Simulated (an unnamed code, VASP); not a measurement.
Two plane-wave programs on Sr

The input INCAR:

```
SYSTEM = Sr
PREC = Accurate
ENCUT = 600
EDIFF = 1E-6
ISMEAR = -1
SIGMA = 0.05
LREAL = .FALSE.
LASPH = .TRUE.
NELM = 100
ALGO = Normal
ISIF = 3
LWAVE = .FALSE.
LCHARG = .FALSE.
GGA = PE
IBRION = 2
NSW = 60
EDIFFG = -0.01
```

The input KPOINTS:

```
regular mesh
0
G
  8 8 8
  0 0 0
```

File POSCAR:

```
Sr
1.0
    0.0000000000      3.0423500000      3.0423500000
    3.0423500000      0.0000000000      3.0423500000
    3.0423500000      3.0423500000      0.0000000000
Sr
1
Direct
    0.0000000000      0.0000000000      0.0000000000
```

File input.yaml:

```yaml
crystal:
  lattice:
    - [0.0, 3.04235, 3.04235]
    - [3.04235, 0.0, 3.04235]
    - [3.04235, 3.04235, 0.0]
  atoms:
    - { symbol: Sr, position: [0.0, 0.0, 0.0] }
hamiltonian:
  xc: pbe
  pseudopotentials: { kind: paw }
kpoints:
  mp_grid: { grid: [8, 8, 8] }
scf:
  occupations: { method: fermi_dirac, width: 0.05 }
output:
  forces: true
  stress: true
  eigenvalues: true
  write_density: true
  write_potential: true
  elf: true
  volumetric_format: npy
relax:
  f_tol: 0.01
  max_steps: 40
  cell: { stress_tol: 0.05 }
```

Alike in both runs: task relaxation of cell and atoms; functional PBE; k mesh 8 × 8 × 8; occupations fermi-dirac, width 0.05 eV; no spin polarisation.

```csv
,VASP,unnamed code
version,VASP 6.6.1,unnamed code
potentials or method,"VASP PAW PBE potentials, release 64 (Sr_sv)",unnamed-code PAW
plane-wave cutoff (eV),600,420
valence electrons in the cell,10,10
```

```csv
,VASP,unnamed code,unnamed code less VASP
"gap on the k mesh at the Fermi level, each at its own relaxed structure (eV)",none,none,-
relaxed volume (Å³/atom),54.87,54.65,-0.213
relaxed length of the cell vector where the two differ most in proportion (Å),4.265,4.260,-0.0055
```

A gap of «none» marks a metal or a gap that the smearing closes.

Noted on the unnamed code's run: the plane-wave basis is chosen anew once the cell has moved, so the energies of steps on either side of that aren't comparable.

Cost of the runs:

- unnamed code: 2.3 s of wall time on 2 threads of an Arm Neoverse V1, started by `dft run input.yaml --threads 2 --pin off --max-ram 5632MiB --backend cpu --events-out ev --progress --plain --runs-dir out`.

Each run was timed once on a host shared with other jobs, which can slow it. The unnamed code's time covers its whole relaxation, of 4 steps. The unnamed code was a development build. These times show the scale of the cost.
